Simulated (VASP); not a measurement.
# Sr in VASP: notebook

Sr is run at these levels: PBE; tasks: density of states, electric field gradients.

Program: VASP 6.6.1. These are calculated values, not measurements. Logs are shortened: lines on timing, memory, paths and dates and some standing lists are left out, and cuts for length are marked.

### Step 1. The cell of the first run

The structure is cubic, space group Fd-3m (No. 227). The conventional cell has a = 9.618 Å, b = 9.618 Å, c = 9.618 Å, α = 90.00°, β = 90.00°, γ = 90.00°. Within 5.5 Å of Sr (site symmetry -43m) lie 4 Sr at 4.16 Å.

### Step 2. Density of states, PBE

Contents of POSCAR:

```
Sr
1.0
    0.0000000000      4.8091227698      4.8091227698
    4.8091227698      0.0000000000      4.8091227698
    4.8091227698      4.8091227698      0.0000000000
Sr
2
Direct
    0.0000000000      0.0000000000      0.0000000000
    0.2500000000      0.2500000000      0.2500000000
```

Contents of INCAR.step1:

```
SYSTEM = Sr
PREC = Accurate ; ENCUT = 520
EDIFF = 1E-6 ; ISMEAR = -1
SIGMA = 0.08 ; LREAL = .FALSE.
LASPH = .TRUE. ; NELM = 100
ALGO = Normal ; ISIF = 2
LWAVE = .FALSE. ; LCHARG = .TRUE.
GGA = PE ; NBANDS = 17
```

Contents of KPOINTS.step1:

```
Automatic mesh
0
G
  11 11 11
  0 0 0
```

Contents of INCAR.step2:

```
SYSTEM = Sr
PREC = Accurate ; ENCUT = 520
EDIFF = 1E-6 ; ISMEAR = -5
SIGMA = 0.08 ; LREAL = .FALSE.
LASPH = .TRUE. ; NELM = 100
ALGO = Normal ; ISIF = 2
LWAVE = .FALSE. ; LCHARG = .FALSE.
GGA = PE ; LORBIT = 11
NEDOS = 1001 ; ICHARG = 11
```

Contents of KPOINTS.step2:

```
Automatic mesh
0
G
  17 17 17
  0 0 0
```

Potentials or basis: VASP PAW PBE potentials, release 64 (Sr_sv).

Started as:

```
$ cat potpaw_PBE.64/Sr_sv/POTCAR > POTCAR
$ cp INCAR.step1 INCAR
$ cp KPOINTS.step1 KPOINTS
$ mpirun -np 1 vasp_std > vasp.out
$ cp INCAR.step2 INCAR
$ cp KPOINTS.step2 KPOINTS
$ mpirun -np 1 vasp_std > vasp.out
```

OUTCAR:

```text
SYSTEM = Sr
   PREC = Accurate
   ENCUT = 520
   EDIFF = 1E-6
   ISMEAR = -5
   LREAL = .FALSE.
   LASPH = .TRUE.
   NELM = 100
   ISIF = 2
   GGA = PE
   LORBIT = 11
   ICHARG = 11

 ion  position               nearest neighbor table
   1  0.000  0.000  0.000-   2 4.16   2 4.16   2 4.16   2 4.16
   2  0.250  0.250  0.250-   1 4.16   1 4.16   1 4.16   1 4.16

  LATTYP: Found a face centered cubic cell.
 ALAT       =     9.6182455396

  Lattice vectors:

 A1 = (   0.0000000000,   4.8091227698,   4.8091227698)
 A2 = (   4.8091227698,   0.0000000000,   4.8091227698)
 A3 = (   4.8091227698,   4.8091227698,   0.0000000000)

Analysis of symmetry for initial positions (statically):
=====================================================================
 Subroutine PRICEL returns:
 Original cell was already a primitive cell.

 Routine SETGRP: Setting up the symmetry group for a
 face centered cubic supercell.

 Subroutine GETGRP returns: Found 48 space group operations
 (whereof 24 operations were pure point group operations)
 out of a pool of 48 trial point group operations.

The static configuration has the point symmetry T_d .
 The point group associated with its full space group is O_h .

Analysis of symmetry for dynamics (positions and initial velocities):
=====================================================================
 Subroutine PRICEL returns:
 Original cell was already a primitive cell.

 Routine SETGRP: Setting up the symmetry group for a
 face centered cubic supercell.

 Subroutine GETGRP returns: Found 48 space group operations
 (whereof 24 operations were pure point group operations)
 out of a pool of 48 trial point group operations.

The dynamic configuration has the point symmetry T_d .
 The point group associated with its full space group is O_h .

 Subroutine INISYM returns: Found 48 space group operations
 (whereof 24 operations are pure point group operations),
 and found     1 'primitive' translations

----------------------------------------------------------------------------------------

                                     Primitive cell

  volume of cell :     222.4475

  direct lattice vectors                    reciprocal lattice vectors
     0.000000000  4.809122770  4.809122770    -0.103969065  0.103969065  0.103969065
     4.809122770  0.000000000  4.809122770     0.103969065 -0.103969065  0.103969065
     4.809122770  4.809122770  0.000000000     0.103969065  0.103969065 -0.103969065

  length of vectors
     6.801126644  6.801126644  6.801126644     0.180079704  0.180079704  0.180079704

[... 95 lines left out ...]
   EMIN   =  10.00;   EMAX   =-10.00  energy-range for DOS
   EFERMI =   0.00;   METHOD = LEGACY
   ISMEAR =    -5;   SIGMA  =   0.08  broadening in eV -4-tet -1-fermi 0-gaus
   EFERMI_NEDOS =   21; number of points for ismear=-14 and -15
   IALGO  =     38    algorithm
   IMIX   =      4    mixing-type and parameters
     AMIX     =   0.40;   BMIX     =  1.00
     AMIX_MAG =   1.60;   BMIX_MAG =  1.00
  volume/ion in A,a.u.               =     111.22       750.58
  Fermi-wavevector in a.u.,A,eV,Ry     =   0.733402  1.385929  7.318288  0.537879
  Thomas-Fermi vector in A             =   1.826102
   LORBIT       =     11    0 simple, 1 ext, 2 COOP (PROOUT), +10 PAW based schemes
   GGA     = PE    functional components
   LHFCALC =     F    Hartree Fock is set to
   AEXX    =    0.0000 exact exchange contribution
   IVDW    =     0    specifies the selected vdW correction
   LEPSILON=     F    determine dielectric tensor
   LRPA    =     F    only Hartree local field effects (RPA)
 non-spin polarized calculation
 Fermi weights with tetrahedron method with Bloechl corrections
  energy-cutoff  :      520.00
  volume of cell :      222.45
 maximum number of plane-waves:      6014
 NGX is ok and might be reduce to    54

 number of electron      20.0000000 magnetization

 Free energy of the ion-electron system (eV)
  ---------------------------------------------------
  ext. energy  EPLUGINS =         0.00000000
  ---------------------------------------------------
  free energy    TOTEN  =        -1.36049469 eV

  energy without entropy =       -1.36049469  energy(sigma->0) =       -1.36049469

 E-fermi :  -0.2813     XC(G=0):  -5.2932

 val. band max:       -0.2906421847   @ k =  -0.3529   0.3529   0.1765
 cond. band min:      -0.2890445552   @ k =  -0.2353   0.3529   0.1176
 fundamental gap:      0.0015976295
 Fermi energy:        -0.2812771561

 k-point     1 :       0.0000    0.0000    0.0000
  band No.  band energies     occupation
      1     -37.9698      2.00000
      2     -37.9574      2.00000
      3     -19.9452      2.00000
      4     -19.9452      2.00000
      5     -19.9452      2.00000
      6     -19.8784      2.00000
      7     -19.8784      2.00000
      8     -19.8784      2.00000
      9      -2.9672      2.00000
     10       0.3314      0.00000
     11       0.3314      0.00000
     12       0.3315      0.00000
     13       0.5640      0.00000
     14       0.5653      0.00000
[... 377 lines left out ...]
      1     -37.9694      2.00000
      2     -37.9579      2.00000
      3     -19.9471      2.00000
      4     -19.9462      2.00000
      5     -19.9439      2.00000
      6     -19.8798      2.00000
      7     -19.8774      2.00000
      8     -19.8765      2.00000
      9      -2.8549      2.00000
     10       0.1532      0.00000
     11       0.3235      0.00000
     12       0.3345      0.00000
     13       0.5789      0.00000
     14       0.5976      0.00000

 [... further k-points ...]
[... 5 lines left out ...]
  --------------------------------------------------------------------------------------
  -------------------------------------------------------------------------------------
  Total        0.0020817      0.0020817      0.0020817      0.0000000      0.0000000      0.0000000
  in kB        0.0149931      0.0149931      0.0149931      0.0000000      0.0000000      0.0000000
  external PRESSURE =       0.0149931 kB  Pullay stress =       0.0000000 kB

 VOLUME and BASIS-vectors are now :
 -----------------------------------------------------------------------------
  energy-cutoff  :      520.00
  volume of cell :      222.45
      direct lattice vectors                 reciprocal lattice vectors
     0.000000000  4.809122770  4.809122770    -0.103969065  0.103969065  0.103969065
     4.809122770  0.000000000  4.809122770     0.103969065 -0.103969065  0.103969065
     4.809122770  4.809122770  0.000000000     0.103969065  0.103969065 -0.103969065

 POSITION                                       TOTAL-FORCE (eV/Angst)
 -----------------------------------------------------------------------------------
      0.00000      0.00000      0.00000         0.000000      0.000000      0.000000
      2.40456      2.40456      2.40456        -0.000000     -0.000000     -0.000000
 -----------------------------------------------------------------------------------
    total drift:                                0.000000      0.000000     -0.000000

  FREE ENERGIE OF THE ION-ELECTRON SYSTEM (eV)
  ---------------------------------------------------
  free  energy   TOTEN  =        -1.3604946946 eV

  energy  without entropy=       -1.3604946946  energy(sigma->0) =       -1.36049469

 total charge

# of ion       s       p       d       tot
------------------------------------------
    1        2.096   5.684   0.058   7.838
    2        2.096   5.684   0.058   7.838
--------------------------------------------------
tot          4.192  11.367   0.116  15.676
```

OUTCAR.step1:

```text
SYSTEM = Sr
   PREC = Accurate
   ENCUT = 520
   EDIFF = 1E-6
   ISMEAR = -1
   LREAL = .FALSE.
[... 704 lines left out ...]
      0.00000      0.00000      0.00000         0.000000     -0.000000     -0.000000
      2.40456      2.40456      2.40456        -0.000000      0.000000      0.000000
 -----------------------------------------------------------------------------------
    total drift:                                0.000000      0.000000     -0.000000

  FREE ENERGIE OF THE ION-ELECTRON SYSTEM (eV)
  ---------------------------------------------------
  free  energy   TOTEN  =        -1.3996745838 eV

  energy  without entropy=       -1.3273111027  energy(sigma->0) =       -1.36349284
```

Wall time 9.3 min (1 thread of Intel Xeon Platinum 8124M at 3.00GHz (Skylake/Cascade Lake), shared host); peak memory 0.7 GiB.

What came out:

```yaml
Valence_electrons_inside_the_program's_atomic_spheres: Sr 7.84
```

Caveat: tetrahedron occupations give inexact forces and stress in metals.

### Step 3. Electric field gradients, PBE (volume scaled by 0.96)

Contents of INCAR:

```
SYSTEM = Sr
PREC = Accurate
ENCUT = 520
EDIFF = 1E-8
ISMEAR = -1
SIGMA = 0.08
LREAL = .False.
LASPH = .True.
NELM = 100
ALGO = Normal
ISIF = 2
LWAVE = .False.
LCHARG = .False.
GGA = PE
LEFG = .True.
NBANDS = 17
```

Contents of KPOINTS:

```
regular mesh
0
Gamma
  11 11 11
  0 0 0
```

Contents of POSCAR:

```
Sr
1.0
    0.0000000000      4.7441266567      4.7441266567
    4.7441266567      0.0000000000      4.7441266567
    4.7441266567      4.7441266567      0.0000000000
Sr
2
Direct
    0.0000000000      0.0000000000      0.0000000000
    0.2500000000      0.2500000000      0.2500000000
```

Potentials or basis: VASP PAW PBE potentials, release 64 (Sr_sv).

Started as:

```
$ cat potpaw_PBE.64/Sr_sv/POTCAR > POTCAR
$ mpirun -np 1 vasp_std > vasp.out
```

OUTCAR:

```text
SYSTEM = Sr
   PREC = Accurate
   ENCUT = 520
   EDIFF = 1E-8
   ISMEAR = -1
   LREAL = .False.
   LASPH = .True.
   NELM = 100
   ISIF = 2
   GGA = PE

 ion  position               nearest neighbor table
   1  0.000  0.000  0.000-   2 4.11   2 4.11   2 4.11   2 4.11
   2  0.250  0.250  0.250-   1 4.11   1 4.11   1 4.11   1 4.11

  LATTYP: Found a face centered cubic cell.
 ALAT       =     9.4882533134

  Lattice vectors:

 A1 = (   0.0000000000,   4.7441266567,   4.7441266567)
 A2 = (   4.7441266567,   0.0000000000,   4.7441266567)
 A3 = (   4.7441266567,   4.7441266567,   0.0000000000)

Analysis of symmetry for initial positions (statically):
=====================================================================
 Subroutine PRICEL returns:
 Original cell was already a primitive cell.

 Routine SETGRP: Setting up the symmetry group for a
 face centered cubic supercell.

 Subroutine GETGRP returns: Found 48 space group operations
 (whereof 24 operations were pure point group operations)
 out of a pool of 48 trial point group operations.

The static configuration has the point symmetry T_d .
 The point group associated with its full space group is O_h .

Analysis of symmetry for dynamics (positions and initial velocities):
=====================================================================
 Subroutine PRICEL returns:
 Original cell was already a primitive cell.

 Routine SETGRP: Setting up the symmetry group for a
 face centered cubic supercell.

 Subroutine GETGRP returns: Found 48 space group operations
 (whereof 24 operations were pure point group operations)
 out of a pool of 48 trial point group operations.

The dynamic configuration has the point symmetry T_d .
 The point group associated with its full space group is O_h .

[... 151 lines left out ...]
 Fermi energy:        -0.2453837981

 k-point     1 :       0.0000    0.0000    0.0000
  band No.  band energies     occupation
      1     -37.8623      2.00000
      2     -37.8473      2.00000
      3     -19.8446      2.00000
      4     -19.8446      2.00000
      5     -19.8446      2.00000
      6     -19.7681      2.00000
[... 457 lines left out ...]
      4     -19.8487      2.00000
      5     -19.8378      2.00000
      6     -19.7755      2.00000
[... 9 lines left out ...]
     16       1.2338      0.00000
     17       1.3641      0.00000

 [... further k-points ...]
[... 5 lines left out ...]
  --------------------------------------------------------------------------------------
  -------------------------------------------------------------------------------------
  Total        0.1647366      0.1647366      0.1647366      0.0000000      0.0000000      0.0000000
  in kB        1.2359524      1.2359524      1.2359524      0.0000000      0.0000000      0.0000000
  external PRESSURE =       1.2359524 kB  Pullay stress =       0.0000000 kB

 VOLUME and BASIS-vectors are now :
 -----------------------------------------------------------------------------
  energy-cutoff  :      520.00
  volume of cell :      213.55
      direct lattice vectors                 reciprocal lattice vectors
     0.000000000  4.744126657  4.744126657    -0.105393476  0.105393476  0.105393476
     4.744126657  0.000000000  4.744126657     0.105393476 -0.105393476  0.105393476
     4.744126657  4.744126657  0.000000000     0.105393476  0.105393476 -0.105393476

 POSITION                                       TOTAL-FORCE (eV/Angst)
 -----------------------------------------------------------------------------------
      0.00000      0.00000      0.00000         0.000000      0.000000      0.000000
      2.37206      2.37206      2.37206        -0.000000     -0.000000     -0.000000
 -----------------------------------------------------------------------------------
    total drift:                               -0.000000      0.000000      0.000000

  FREE ENERGIE OF THE ION-ELECTRON SYSTEM (eV)
  ---------------------------------------------------
  free  energy   TOTEN  =        -1.3958931276 eV

  energy  without entropy=       -1.3209329402  energy(sigma->0) =       -1.35841303

 Electric field gradients (V/A^2)
---------------------------------------------------------------------
 ion       V_xx      V_yy      V_zz      V_xy      V_xz      V_yz
---------------------------------------------------------------------
   1       0.000     0.000    -0.000    -0.000    -0.000    -0.000
   2       0.000     0.000    -0.000    -0.000    -0.000    -0.000
---------------------------------------------------------------------

 Electric field gradients after diagonalization (V/A^2)
 (convention: |V_zz| > |V_xx| > |V_yy|)
----------------------------------------------------------------------
 ion       V_xx      V_yy      V_zz     asymmetry (V_yy - V_xx)/ V_zz
----------------------------------------------------------------------
   1       0.000     0.000    -0.000       0.000
   2       0.000     0.000    -0.000       0.000
----------------------------------------------------------------------

           NMR quadrupolar parameters

 Cq : quadrupolar parameter    Cq=e*Q*V_zz/h
 eta: asymmetry parameters     (V_yy - V_xx)/ V_zz
 Q  : nuclear electric quadrupole moment in mb (millibarn)
----------------------------------------------------------------------
 ion       Cq(MHz)       eta       Q (mb)
----------------------------------------------------------------------
   1      -0.000       0.000       1.000
   2      -0.000       0.000       1.000
----------------------------------------------------------------------
```

stdout:

```text
POSCAR found type information on POSCAR Sr
 POSCAR found :  1 types and       2 ions
 scaLAPACK will be used
 LDA part: xc-table for (Slater+PW92), standard interpolation
 POSCAR, INCAR and KPOINTS ok, starting setup
 FFT: planning ... GRIDC
 FFT: planning ... GRID_SOFT
 FFT: planning ... GRID
 WAVECAR not read
 entering main loop
ion   1

ion   2
```

Wall time 3.2 min (1 thread of Intel Xeon Platinum 8124M at 3.00GHz (Skylake/Cascade Lake), shared host); peak memory 0.44 GiB.

Results:

* Free energy: -1.3959 eV
* Pressure: 0.1 GPa
* Band gap on the k mesh: zero (band 10 reaches 0.42 eV, above the bottom of band 11 at -0.34 eV)

Caveat: without QUAD_EFG the Cq values of the log hold for a quadrupole moment of 1 mb, not for the nuclei.

(Part 1 of 2 ends here.)
